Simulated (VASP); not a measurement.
# C in VASP: further runs

The runs below take C through single point, relaxation of cell and atoms, with PBE.

Everything below comes from runs of VASP 6.6.1. Logs are shortened: lines on timing, memory, paths and dates and some standing lists are left out, and cuts for length are marked.

**1. The cell of the first run**

The structure is hexagonal, space group P6/mmm (No. 191). Conventional cell: a = 3.615 Å, b = 3.615 Å, c = 1.284 Å, α = 90.00°, β = 90.00°, γ = 120.00°. Within 1.7 Å of C (site symmetry 6/mmm) lie 2 C at 1.28 Å.

The cell was generated, and may not be a known phase.

**2. Single point, PBE**

File INCAR:

```
ALGO = Normal ; EDIFF = 1E-7
ENCUT = 520 ; GGA = PE
ISIF = 2 ; ISMEAR = 0
LASPH = T ; LCHARG = F
LREAL = F ; LWAVE = F
NBANDS = 8 ; NELM = 80
PREC = Accurate ; SIGMA = 0.02
```

File KPOINTS:

```
k-points
0
Gamma
  9 9 20
```

File POSCAR:

```
C
1.0
    3.6153521951      0.0000000000      0.0000000000
   -1.8076760975      3.1309868446      0.0000000000
    0.0000000000      0.0000000000      1.2839134613
C
1
Direct
    0.0000000000      0.0000000000      0.0000000000
```

Potentials or basis: VASP PAW PBE potentials, release 64 (C).

Launch:

```bash
cat potpaw_PBE.64/C/POTCAR > POTCAR
mpirun -np 1 vasp_std > vasp.out
```

OUTCAR:

```text
EDIFF = 1E-7
   ENCUT = 520
   GGA = PE
   ISIF = 2
   ISMEAR = 0
   LASPH = T
   LREAL = F
   NELM = 80
   PREC = Accurate

 ion  position               nearest neighbor table
   1  0.000  0.000  0.000-

  LATTYP: Found a hexagonal cell.
 ALAT       =     3.6153521951
 C/A-ratio  =     0.3551281845

  Lattice vectors:

 A1 = (   3.6153521951,   0.0000000000,   0.0000000000)
 A2 = (  -1.8076760975,   3.1309868446,   0.0000000000)
 A3 = (   0.0000000000,   0.0000000000,   1.2839134613)

Analysis of symmetry for initial positions (statically):
=====================================================================
 Subroutine PRICEL returns:
 Original cell was already a primitive cell.

 Routine SETGRP: Setting up the symmetry group for a
 hexagonal supercell.

 Subroutine GETGRP returns: Found 24 space group operations
 (whereof 24 operations were pure point group operations)
 out of a pool of 24 trial point group operations.

The static configuration has the point symmetry D_6h.

Analysis of symmetry for dynamics (positions and initial velocities):
=====================================================================
 Subroutine PRICEL returns:
 Original cell was already a primitive cell.

 Routine SETGRP: Setting up the symmetry group for a
 hexagonal supercell.

 Subroutine GETGRP returns: Found 24 space group operations
 (whereof 24 operations were pure point group operations)
 out of a pool of 24 trial point group operations.

The dynamic configuration has the point symmetry D_6h.

 Subroutine INISYM returns: Found 24 space group operations
 (whereof 24 operations are pure point group operations),
 and found     1 'primitive' translations

----------------------------------------------------------------------------------------

                                     Primitive cell

  volume of cell :      14.5334

  direct lattice vectors                    reciprocal lattice vectors
     3.615352195  0.000000000  0.000000000     0.276598225  0.159694060  0.000000000
    -1.807676097  3.130986845  0.000000000     0.000000000  0.319388119  0.000000000
     0.000000000  0.000000000  1.283913461     0.000000000  0.000000000  0.778868693

  length of vectors
     3.615352195  3.615352195  1.283913461     0.319388119  0.319388119  0.778868693

  position of ions in fractional coordinates (direct lattice)
     0.000000000  0.000000000  0.000000000

  ion indices of the primitive-cell ions
   primitive index   ion index
                 1           1

----------------------------------------------------------------------------------------

 KPOINTS: k-points

Automatic generation of k-mesh.
 Grid dimensions read from file:
 generate k-points for:    9    9   20

 Generating k-lattice:

  Cartesian coordinates                     Fractional coordinates (reciprocal lattice)
     0.030733136  0.017743784  0.000000000     0.111111111  0.000000000  0.000000000
     0.000000000  0.035487569  0.000000000     0.000000000  0.111111111  0.000000000
     0.000000000  0.000000000  0.038943435     0.000000000  0.000000000  0.050000000

  Length of vectors
     0.035487569  0.035487569  0.038943435

  Shift w.r.t. Gamma in fractional coordinates (k-lattice)
     0.000000000  0.000000000  0.000000000

 Subroutine IBZKPT returns following result:
 ===========================================

 Found    132 irreducible k-points:

 Following reciprocal coordinates:
            Coordinates               Weight
  0.000000  0.000000  0.000000      1.000000
  0.111111 -0.000000  0.000000      6.000000
  0.222222 -0.000000  0.000000      6.000000
  0.333333  0.000000  0.000000      6.000000
  0.444444 -0.000000  0.000000      6.000000
  0.111111  0.111111  0.000000      6.000000
[... 16 lines left out ...]
  0.333333  0.222222  0.050000     24.000000
  0.333333  0.333333  0.050000      4.000000
 [... further k-points ...]
   k-points           NKPTS =    132   k-points in BZ     NKDIM =    132   number of bands    NBANDS=      8
   number of dos      NEDOS =    301   number of ions     NIONS =      1
   total plane-waves  NPLWV =   7840
   dimension x,y,z NGX =    28 NGY =   28 NGZ =   10
   dimension x,y,z NGXF=    56 NGYF=   56 NGZF=   20
   ions per type =               1
   NGX,Y,Z   is equivalent  to a cutoff of  12.88, 12.88, 12.95 a.u.
   NGXF,Y,Z  is equivalent  to a cutoff of  25.75, 25.75, 25.90 a.u.
 SYSTEM =  unknown system
   PREC   = accura    normal or accurate (medium, high low for compatibility)
   ISTART =      0    job   : 0-new  1-cont  2-samecut
   ICHARG =      2    charge: 1-file 2-atom 10-const
   ISPIN  =      1    spin polarized calculation?
   LNONCOLLINEAR =      F non collinear calculations
   LSORBIT =      F    spin-orbit coupling
   LASPH  =      T    aspherical Exc in radial PAW
   ENCUT  =  520.0 eV  38.22 Ry    6.18 a.u.   6.72  6.72  2.39*2*pi/ulx,y,z
   NELM   =     80;   NELMIN=  2; NELMDL= -5     # of ELM steps
   EDIFF  = 0.1E-06   stopping-criterion for ELM
   LREAL  =      F    real-space projection
   EDIFFG = 0.1E-05   stopping-criterion for IOM
   NSW    =      0    number of steps for IOM
   IBRION =     -1    ionic relax: 0-MD 1-quasi-New 2-CG
   NFREE  =      0    steps in history (QN), initial steepest desc. (CG)
   ISIF   =      2    stress and relaxation
   ISYM   =      2    0-nonsym 1-usesym 2-fastsym
   POTIM  = 0.5000    time-step for ionic-motion
   TEBEG  =    0.0;   TEEND  =   0.0 temperature during run
   PSTRESS=    0.0 pullay stress
   NELECT =       4.0000    total number of electrons
   NUPDOWN=      -1.0000    fix difference up-down
   EMIN   =  10.00;   EMAX   =-10.00  energy-range for DOS
   EFERMI =   0.00;   METHOD = LEGACY
   ISMEAR =     0;   SIGMA  =   0.02  broadening in eV -4-tet -1-fermi 0-gaus
   EFERMI_NEDOS =   21; number of points for ismear=-14 and -15
   IALGO  =     38    algorithm
   IMIX   =      4    mixing-type and parameters
     AMIX     =   0.40;   BMIX     =  1.00
     AMIX_MAG =   1.60;   BMIX_MAG =  1.00
  volume/ion in A,a.u.               =      14.53        98.08
  Fermi-wavevector in a.u.,A,eV,Ry     =   1.064892  2.012354 15.428943  1.133995
  Thomas-Fermi vector in A             =   2.200426
   LORBIT       =      0    0 simple, 1 ext, 2 COOP (PROOUT), +10 PAW based schemes
   GGA     = PE    functional components
   LHFCALC =     F    Hartree Fock is set to
   AEXX    =    0.0000 exact exchange contribution
   IVDW    =     0    specifies the selected vdW correction
   LEPSILON=     F    determine dielectric tensor
   LRPA    =     F    only Hartree local field effects (RPA)
 non-spin polarized calculation
 Gauss-broadening in eV      SIGMA  =   0.02
  energy-cutoff  :      520.00
  volume of cell :       14.53
 maximum number of plane-waves:       406
 NGX is ok and might be reduce to    28

 number of electron       3.9999999 magnetization

 Free energy of the ion-electron system (eV)
  ---------------------------------------------------
  ext. energy  EPLUGINS =         0.00000000
  ---------------------------------------------------
  free energy    TOTEN  =        -8.22994158 eV

  energy without entropy =       -8.22988459  energy(sigma->0) =       -8.22991308

 E-fermi :   0.3442     XC(G=0):  -8.0592

 val. band max:        0.3298521952   @ k =   0.2222  -0.0000   0.2500
 cond. band min:       0.4729751251   @ k =   0.1111   0.1111   0.2500
 fundamental gap:      0.1431229298
 Fermi energy:         0.3442299501

 k-point     1 :       0.0000    0.0000    0.0000
  band No.  band energies     occupation
      1     -16.1600      2.00000
      2      -4.2742      2.00000
      3      -4.2742      2.00000
      4       5.1028      0.00000
      5      12.4678      0.00000
      6      12.4679      0.00000
      7      15.5593      0.00000
      8      27.2508      0.00000

 k-point     2 :       0.1111   -0.0000    0.0000
  band No.  band energies     occupation
      1     -16.1258      2.00000
      2      -4.4740      2.00000
      3      -4.3123      2.00000
      4       5.4752      0.00000
      5      11.4859      0.00000
      6      12.8086      0.00000
      7      17.0811      0.00000
      8      25.9972      0.00000

 k-point     3 :       0.2222   -0.0000    0.0000
  band No.  band energies     occupation
      1     -16.0366      2.00000
      2      -4.9424      2.00000
      3      -4.4069      2.00000
      4       6.3914      0.00000
      5      10.2612      0.00000
      6      13.7994      0.00000
      7      19.9289      0.00000
      8      23.5226      0.00000

 k-point     4 :       0.3333    0.0000    0.0000
  band No.  band energies     occupation
      1     -15.9311      2.00000
      2      -5.4268      2.00000
      3      -4.5108      2.00000
      4       7.2553      0.00000
      5       9.7662      0.00000
      6      15.3460      0.00000
      7      20.7824      0.00000
      8      22.8674      0.00000

 k-point     5 :       0.4444   -0.0000    0.0000
  band No.  band energies     occupation
      1     -15.8597      2.00000
      2      -5.7227      2.00000
      3      -4.5768      2.00000
      4       7.4787      0.00000
      5      10.1048      0.00000
      6      17.1876      0.00000
      7      19.2066      0.00000
      8      20.5004      0.00000
[... 177 lines left out ...]
 k-point    22 :       0.2222    0.2222    0.0500
  band No.  band energies     occupation
      1     -15.7555      2.00000
      2      -5.2254      2.00000
      3      -4.5737      2.00000
      4       8.4197      0.00000
      5       9.4462      0.00000
      6      15.7765      0.00000
      7      19.8875      0.00000
      8      23.7353      0.00000

 k-point    23 :       0.3333    0.2222    0.0500
  band No.  band energies     occupation
      1     -15.7014      2.00000
      2      -5.3276      2.00000
      3      -4.7720      2.00000
      4       8.8785      0.00000
      5       9.7748      0.00000
      6      15.3900      0.00000
      7      20.3961      0.00000
      8      22.3552      0.00000

 k-point    24 :       0.3333    0.3333    0.0500
  band No.  band energies     occupation
      1     -15.6826      2.00000
      2      -5.1096      2.00000
      3      -5.1096      2.00000
      4       9.5764      0.00000
      5       9.5764      0.00000
      6      14.5822      0.00000
      7      21.7720      0.00000
      8      21.7720      0.00000

 [... further k-points ...]

------------------------ aborting loop because EDIFF is reached ----------------------------------------

  FORCE on cell =-STRESS in cart. coord.  units (eV):
  Direction    XX          YY          ZZ          XY          YZ          ZX
  --------------------------------------------------------------------------------------
  -------------------------------------------------------------------------------------
  Total       -0.0078028     -0.0078028     -0.0315838     -0.0000000     -0.0000000     -0.0000000
  in kB       -0.8601923     -0.8601923     -3.4818292     -0.0000000     -0.0000000     -0.0000000
  external PRESSURE =      -1.7340713 kB  Pullay stress =       0.0000000 kB

 VOLUME and BASIS-vectors are now :
 -----------------------------------------------------------------------------
  energy-cutoff  :      520.00
  volume of cell :       14.53
      direct lattice vectors                 reciprocal lattice vectors
     3.615352195  0.000000000  0.000000000     0.276598225  0.159694060  0.000000000
    -1.807676097  3.130986845  0.000000000     0.000000000  0.319388119  0.000000000
     0.000000000  0.000000000  1.283913461     0.000000000  0.000000000  0.778868693

 POSITION                                       TOTAL-FORCE (eV/Angst)
 -----------------------------------------------------------------------------------
      0.00000      0.00000      0.00000         0.000000      0.000000      0.000000
 -----------------------------------------------------------------------------------
    total drift:                                0.000000      0.000000      0.000000

  FREE ENERGIE OF THE ION-ELECTRON SYSTEM (eV)
  ---------------------------------------------------
  free  energy   TOTEN  =        -8.2299415754 eV

  energy  without entropy=       -8.2298845944  energy(sigma->0) =       -8.22991308
```

Wall time 8.3 s (1 thread of AMD EPYC 9R45 (Zen 5), shared host); peak memory 0.09 GiB.

What came out:

| Item | Value |
| --- | --- |
| Free energy | -8.2299 eV |
| Pressure | -0.2 GPa |
| Band gap on the k mesh | zero (bands 2 and 3 overlap by 14.76 eV) |

(Continued in part 2 of 2.)

The gap in the log of VASP goes by the Fermi energy; the results here count the filled bands.